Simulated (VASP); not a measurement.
ZrO2, 3 atoms in the cell. The structure is trigonal, space group R-3m (No. 166). Conventional cell: a = 3.595 Å, b = 3.595 Å, c = 9.167 Å, α = 90.00°, β = 90.00°, γ = 120.00°. Zr (site symmetry -3m) has 8 O at 2.22 to 2.28 Å within 2.9 Å. O (site symmetry 3m) has 4 Zr at 2.22 to 2.28 Å and 6 O at 2.56 to 2.59 Å within 2.9 Å. 

| Quantity | Value |
| --- | --- |
| Program | VASP 6.6.1 |
| Task | single point |
| Functional | PBEsol |
| Potentials or basis | VASP PAW PBE potentials, release 64 (Zr_sv, O) |
| Cutoff | 600 eV |
| k mesh | 8 × 8 × 8 |
| Occupations | gaussian, width 0.05 eV |
| Spin | no spin polarisation |
| Dipole correction | no |
| Further INCAR settings | ALGO = Normal; EDIFF = 1e-06; NBANDS = 19 |

Potentials or basis: VASP PAW PBE potentials, release 64 (Zr_sv, O).

The run is started by

```bash
$ cat potpaw_PBE.64/Zr_sv/POTCAR potpaw_PBE.64/O/POTCAR > POTCAR
$ mpirun -np 1 vasp_std > vasp.out
```

Hardware: 1 thread of Intel(R) Xeon(R) 6975P-C (Granite Rapids) (shared host).

Problem. How long does it take, and how much memory?

Solution. It took 25 s on 1 thread of Intel(R) Xeon(R) 6975P-C (Granite Rapids), on a shared host, peak memory 0.19 GiB. Counts: scf iterations 14, k points 65.
